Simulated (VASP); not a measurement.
Input of a VASP 6.6.1 run:

INCAR

```
PREC = Accurate
ENCUT = 500
EDIFF = 1E-6
ISMEAR = 0
SIGMA = 0.2
LREAL = False
LASPH = True
NELM = 120
ALGO = Normal
ISIF = 2
LWAVE = False
LCHARG = True
GGA = PE
LELF = True
LVHAR = True
NBANDS = 20
GGA_COMPAT = False
```

The input KPOINTS:

```
regular mesh
0
Gamma
  4 4 3
```

Contents of POSCAR:

```
Si2Sb2Te
1.0
    5.0656948586      0.0000000028      0.0000000000
   -2.5328474318      4.3870204340      0.0000000000
    0.0000000000      0.0000000000      5.6909998614
Si Sb Te
2 2 1
Direct
    0.3333333333      0.6666666667      0.4483776730
    0.6666666667      0.3333333333      0.4483776730
    0.3333333333      0.6666666667      0.9505732731
    0.6666666667      0.3333333333      0.9505732731
    0.0000000000      0.0000000000      0.4560518379
```

Potentials or basis: VASP PAW PBE potentials, release 64 (Si, Sb, Te).

Run with:

```sh
$ cat potpaw_PBE.64/Si/POTCAR potpaw_PBE.64/Sb/POTCAR potpaw_PBE.64/Te/POTCAR > POTCAR
$ mpirun -np 1 vasp_std > vasp.out
```

Problem. What does it give for the band gap on the k mesh?

Solution. Zero (bands 12 and 13 overlap by 1.54 eV).

Problem. Estimate the pressure.

Solution. 0.0 GPa.

Stress tensor (GPa, compression positive):
```
 0.01  0.00  0.00
 0.00  0.01  0.00
 0.00  0.00 -0.09
```

Caveat: the k points lie up to 0.37 Å⁻¹ apart, too coarse for converged energies and pressures of a metal; spin-orbit coupling is left out, which moves the levels of the heavy elements.

Cost: the PBE single point behind this (5 atoms in its input) needed 25 s on one MPI rank of Intel Xeon 8481C. The host was shared with other jobs, which can slow a run.
